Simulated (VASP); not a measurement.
MgCO2, 4 atoms in the cell. The cell holds a slab with vacuum, 4 atoms: a = 3.295 Å, b = 3.295 Å, c = 18.850 Å, α = 90.00°, β = 90.00°, γ = 120.00°. 

| Property | Result |
| --- | --- |
| Program | VASP 6.6.1 |
| Task | single point |
| Functional | PBE |
| Dispersion | D3(BJ) |
| Potentials or basis | VASP PAW PBE potentials, release 64 (Mg, O, C) |
| Cutoff | 520 eV |
| k mesh | 9 × 9 × 1 |
| Occupations | gaussian, width 0.05 eV |
| Spin | no spin polarisation |
| Dipole correction | yes |
| Further INCAR settings | ALGO = Normal; EDIFF = 1e-06; NBANDS = 17; NELMDL = -8 |

Potentials or basis: VASP PAW PBE potentials, release 64 (Mg, O, C).

Run with:

```console
$ cat potpaw_PBE.64/Mg/POTCAR potpaw_PBE.64/O/POTCAR potpaw_PBE.64/C/POTCAR > POTCAR
$ mpirun -np 1 vasp_std > vasp.out
```

Hardware: 1 thread of Intel Xeon 8481C, on a shared host.

Question: How long does it take, and how much memory?

Answer: It took 2.1 min on 1 thread of Intel Xeon 8481C, with other jobs on the host, peak memory 0.36 GiB. Counts: scf iterations 27, k points 25.
